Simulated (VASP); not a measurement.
# LiY3 (Fm-3m) in VASP: further runs

Aim: see how the results for LiY3 move with the level of theory and the settings. Levels: PBE+D3(BJ), PBE, PBE+D4. Tasks: single point, relaxation of cell and atoms.

Everything below comes from runs of VASP 6.6.1. Logs are shortened: lines on timing, memory, paths and dates and some standing lists are left out, and cuts for length are marked.

## 1. The cell of the first run

The structure is cubic, space group Fm-3m (No. 225). Conventional cell: a = 7.800 Å, b = 7.800 Å, c = 7.800 Å, α = 90.00°, β = 90.00°, γ = 90.00°. Y (site symmetry m-3m) has 8 Y at 3.38 Å and 6 Li at 3.90 Å within 4.4 Å. Y (site symmetry -43m) has 4 Li at 3.38 Å and 10 Y at 3.38 to 3.90 Å within 4.4 Å. Within 4.4 Å of Li (site symmetry m-3m) lie 14 Y at 3.38 to 3.90 Å.

## 2. Single point, PBE+D3(BJ)

INCAR

```
PREC = Accurate
ENCUT = 520
EDIFF = 1E-7
ISMEAR = -1
SIGMA = 0.05
LREAL = False
LASPH = True
NELM = 100
ALGO = Normal
ISIF = 2
LWAVE = False
LCHARG = False
GGA = PE
IVDW = 12
NBANDS = 26
```

KPOINTS

```
regular mesh
0
Gamma
  6 6 6
```

POSCAR

```
LiY3
1.0
    0.0000000000      3.8998520000      3.8998520000
    3.8998520000      0.0000000000      3.8998520000
    3.8998520000      3.8998520000      0.0000000000
Y Li
3 1
Direct
    0.5000000000      0.5000000000      0.5000000000
    0.7500000000      0.7500000000      0.7500000000
    0.2500000000      0.2500000000      0.2500000000
    0.0000000000      0.0000000000      0.0000000000
```

Potentials or basis: VASP PAW PBE potentials, release 64 (Y_sv, Li_sv).

Started as:

```console
$ cat potpaw_PBE.64/Y_sv/POTCAR potpaw_PBE.64/Li_sv/POTCAR > POTCAR
$ mpirun -np 1 vasp_std > vasp.out
```

OUTCAR:

```text
PREC = Accurate
   ENCUT = 520
   EDIFF = 1E-7
   ISMEAR = -1
   LREAL = False
   LASPH = True
   NELM = 100
   ISIF = 2
   GGA = PE
   IVDW = 12
 IVDW          = 12

 ion  position               nearest neighbor table
   1  0.500  0.500  0.500-   2 3.38   3 3.38   3 3.38   3 3.38   3 3.38   2 3.38   2 3.38   2 3.38

   2  0.750  0.750  0.750-   1 3.38   4 3.38   1 3.38   1 3.38   1 3.38   4 3.38   4 3.38   4 3.38
                             3 3.90   3 3.90   3 3.90   3 3.90   3 3.90   3 3.90
   3  0.250  0.250  0.250-   1 3.38   4 3.38   4 3.38   4 3.38   4 3.38   1 3.38   1 3.38   1 3.38
                             2 3.90   2 3.90   2 3.90   2 3.90   2 3.90   2 3.90
   4  0.000  0.000  0.000-   2 3.38   3 3.38   2 3.38   2 3.38   2 3.38   3 3.38   3 3.38   3 3.38

  LATTYP: Found a face centered cubic cell.
 ALAT       =     7.7997040000

  Lattice vectors:

 A1 = (   0.0000000000,   3.8998520000,   3.8998520000)
 A2 = (   3.8998520000,   0.0000000000,   3.8998520000)
 A3 = (   3.8998520000,   3.8998520000,   0.0000000000)

Analysis of symmetry for initial positions (statically):
=====================================================================
 Subroutine PRICEL returns:
 Original cell was already a primitive cell.

 Routine SETGRP: Setting up the symmetry group for a
 face centered cubic supercell.

 Subroutine GETGRP returns: Found 48 space group operations
 (whereof 48 operations were pure point group operations)
 out of a pool of 48 trial point group operations.

The static configuration has the point symmetry O_h .

Analysis of symmetry for dynamics (positions and initial velocities):
=====================================================================
 Subroutine PRICEL returns:
 Original cell was already a primitive cell.

 Routine SETGRP: Setting up the symmetry group for a
 face centered cubic supercell.

 Subroutine GETGRP returns: Found 48 space group operations
 (whereof 48 operations were pure point group operations)
 out of a pool of 48 trial point group operations.

The dynamic configuration has the point symmetry O_h .

 Subroutine INISYM returns: Found 48 space group operations
 (whereof 48 operations are pure point group operations),
 and found     1 'primitive' translations

----------------------------------------------------------------------------------------

[... 85 lines left out ...]
   ENCUT  =  520.0 eV  38.22 Ry    6.18 a.u.  10.25 10.25 10.25*2*pi/ulx,y,z
   NELM   =    100;   NELMIN=  2; NELMDL= -5     # of ELM steps
   EDIFF  = 0.1E-06   stopping-criterion for ELM
   LREAL  =      F    real-space projection
   EDIFFG = 0.1E-05   stopping-criterion for IOM
   NSW    =      0    number of steps for IOM
   IBRION =     -1    ionic relax: 0-MD 1-quasi-New 2-CG
   NFREE  =      0    steps in history (QN), initial steepest desc. (CG)
   ISIF   =      2    stress and relaxation
   ISYM   =      2    0-nonsym 1-usesym 2-fastsym
   POTIM  = 0.5000    time-step for ionic-motion
   TEBEG  =    0.0;   TEEND  =   0.0 temperature during run
   PSTRESS=    0.0 pullay stress
   NELECT =      36.0000    total number of electrons
   NUPDOWN=      -1.0000    fix difference up-down
   EMIN   =  10.00;   EMAX   =-10.00  energy-range for DOS
   EFERMI =   0.00;   METHOD = LEGACY
   ISMEAR =    -1;   SIGMA  =   0.05  broadening in eV -4-tet -1-fermi 0-gaus
   EFERMI_NEDOS =   21; number of points for ismear=-14 and -15
   IALGO  =     38    algorithm
   IMIX   =      4    mixing-type and parameters
     AMIX     =   0.40;   BMIX     =  1.00
     AMIX_MAG =   1.60;   BMIX_MAG =  1.00
  volume/ion in A,a.u.               =      29.66       200.13
  Fermi-wavevector in a.u.,A,eV,Ry     =   1.100147  2.078977 16.467462  1.210324
  Thomas-Fermi vector in A             =   2.236554
   LORBIT       =      0    0 simple, 1 ext, 2 COOP (PROOUT), +10 PAW based schemes
   GGA     = PE    functional components
   LHFCALC =     F    Hartree Fock is set to
   AEXX    =    0.0000 exact exchange contribution
   IVDW    =    12    specifies the selected vdW correction
   LEPSILON=     F    determine dielectric tensor
   LRPA    =     F    only Hartree local field effects (RPA)
 non-spin polarized calculation
  energy-cutoff  :      520.00
  volume of cell :      118.62
 maximum number of plane-waves:      3250
 NGX is ok and might be reduce to    42

 number of electron      36.0000009 magnetization

 Free energy of the ion-electron system (eV)
  ---------------------------------------------------
  ext. energy  EPLUGINS =         0.00000000
  ---------------------------------------------------
  free energy    TOTEN  =       -20.46852930 eV

  energy without entropy =      -20.43317527  energy(sigma->0) =      -20.45085229

 E-fermi :   2.6428     XC(G=0):  -9.0350

 val. band max:        2.6160907691   @ k =   0.1667   0.1667   0.0000
 cond. band min:       2.6798873606   @ k =   0.3333   0.1667   0.0000
 fundamental gap:      0.0637965915
 Fermi energy:         2.6427794987

 k-point     1 :       0.0000    0.0000    0.0000
  band No.  band energies     occupation
      1     -43.0252      2.00000
      2     -40.3501      2.00000
      3     -40.3087      2.00000
      4     -40.1388      2.00000
      5     -20.3970      2.00000
      6     -20.3970      2.00000
[... 453 lines left out ...]
     25       5.4590      0.00000
     26       5.4743      0.00000

------------------------ aborting loop because EDIFF is reached ----------------------------------------

 Edisp (eV)   -1.17805

 E8    (eV) :    -0.6039

  FORCE on cell =-STRESS in cart. coord.  units (eV):
  Direction    XX          YY          ZZ          XY          YZ          ZX
  --------------------------------------------------------------------------------------
  -------------------------------------------------------------------------------------
  Total      -1.26509    -1.26509    -1.26509    -0.00000    -0.00000     0.00000
  in kB     -17.08670   -17.08670   -17.08670    -0.00000    -0.00000     0.00000
  external pressure =      -17.09 kB  Pullay stress =        0.00 kB

 VOLUME and BASIS-vectors are now :
 -----------------------------------------------------------------------------
  energy-cutoff  :      520.00
  volume of cell :      118.62
      direct lattice vectors                 reciprocal lattice vectors
     0.000000000  3.899852000  3.899852000    -0.128209994  0.128209994  0.128209994
     3.899852000  0.000000000  3.899852000     0.128209994 -0.128209994  0.128209994
     3.899852000  3.899852000  0.000000000     0.128209994  0.128209994 -0.128209994

 POSITION                                       TOTAL-FORCE (eV/Angst)
 -----------------------------------------------------------------------------------
      3.89985      3.89985      3.89985        -0.000000      0.000000     -0.000000
      5.84978      5.84978      5.84978        -0.000000     -0.000000     -0.000000
      1.94993      1.94993      1.94993         0.000000      0.000000      0.000000
      0.00000      0.00000      0.00000        -0.000000      0.000000     -0.000000
 -----------------------------------------------------------------------------------
    total drift:                               -0.000000     -0.000000      0.000000

  FREE ENERGIE OF THE ION-ELECTRON SYSTEM (eV)
  ---------------------------------------------------
  free  energy   TOTEN  =       -21.6465785335 eV

  energy  without entropy=      -21.6112244984  energy(sigma->0) =      -21.62890152
```

It took 66 s on 1 thread of Intel Xeon Platinum 8488C (Sapphire Rapids), shared host; peak memory 0.29 GiB.

What came out:

```
Free energy                : -21.6466 eV
Band gap on the k mesh     : zero (bands 18 and 19 overlap by 0.82 eV)
Dispersion energy per atom : -0.295 eV
```

Caveat: the cutoff is under 1.25 times the usual one of these potentials, so pressure, stress and relaxed cells hold a basis-set (Pulay) error; three body term missing.

## 3. Relaxation of cell and atoms, PBE

INCAR

```
PREC = Accurate
ENCUT = 600
EDIFF = 1E-6
ISMEAR = -1
SIGMA = 0.05
LREAL = F
LASPH = T
NELM = 100
ALGO = Normal
ISIF = 3
LWAVE = F
LCHARG = F
GGA = PE
IBRION = 2
NSW = 60
EDIFFG = -0.01
```

KPOINTS is that of step 2.

POSCAR is that of step 2.

Potentials or basis: VASP PAW PBE potentials, release 64 (Y_sv, Li_sv).

Started as:

```console
$ cat potpaw_PBE.64/Y_sv/POTCAR potpaw_PBE.64/Li_sv/POTCAR > POTCAR
$ mpirun -np 1 vasp_std > vasp.out
```

Run time: 1.9 min. Hardware: 1 thread of Intel Xeon Platinum 8488C (Sapphire Rapids), shared host; peak memory 0.36 GiB.

Results (log left out):

```yaml
Free_energy: -20.4685 eV
Relaxed_volume: 29.57 Å³/atom
Relaxed_cell: a = 5.510 Å, b = 5.510 Å, c = 5.510 Å, α = 60.00°, β = 60.00°, γ = 60.00°
Space_group_after_relaxing_to_0.1_Å: Fm-3m (No. 225)
Energy_gained_by_relaxing: 0.0 meV/atom
Ionic_steps: 2
Pressure_after_relaxing: 0.0 GPa
Band_gap_on_the_k_mesh: zero (bands 18 and 19 overlap by 0.82 eV)
```

Step by step:
```csv
step,energy change (eV),largest force (eV/Å),pressure (GPa),volume (Å³)
1,0.0000,0.0000,-0.11,118.62
2,-0.0001,0.0000,-0.01,118.28
```

Final structure:
```
CELL_PARAMETERS angstrom
0.00000 3.89603 3.89603
3.89603 0.00000 3.89603
3.89603 3.89603 0.00000
ATOMIC_POSITIONS crystal
Y 0.50000 0.50000 0.50000
Y 0.75000 0.75000 0.75000
Y 0.25000 0.25000 0.25000
Li 0.00000 0.00000 0.00000
```

Levels at points of the mesh, in eV from the Fermi level:
| k point | band 16 | band 17 | band 18 | band 19 | band 20 | band 21 |
| --- | --- | --- | --- | --- | --- | --- |
| (0.00, 0.00, 0.00) | -0.92 | -0.42 | -0.42 | -0.42 | 0.52 | 0.52 |
| (0.50, 0.00, 0.00) | -0.67 | -0.67 | -0.05 | 0.24 | 0.24 | 0.59 |
| (0.50, 0.50, 0.00) | -1.49 | -1.40 | 0.40 | 0.48 | 0.48 | 0.70 |

Caveat: the cutoff is under 1.25 times the usual one of these potentials, so pressure, stress and relaxed cells hold a basis-set (Pulay) error.

[end of part 1 of 2]

The gap in the log of VASP goes by the Fermi energy; the results here count the filled bands.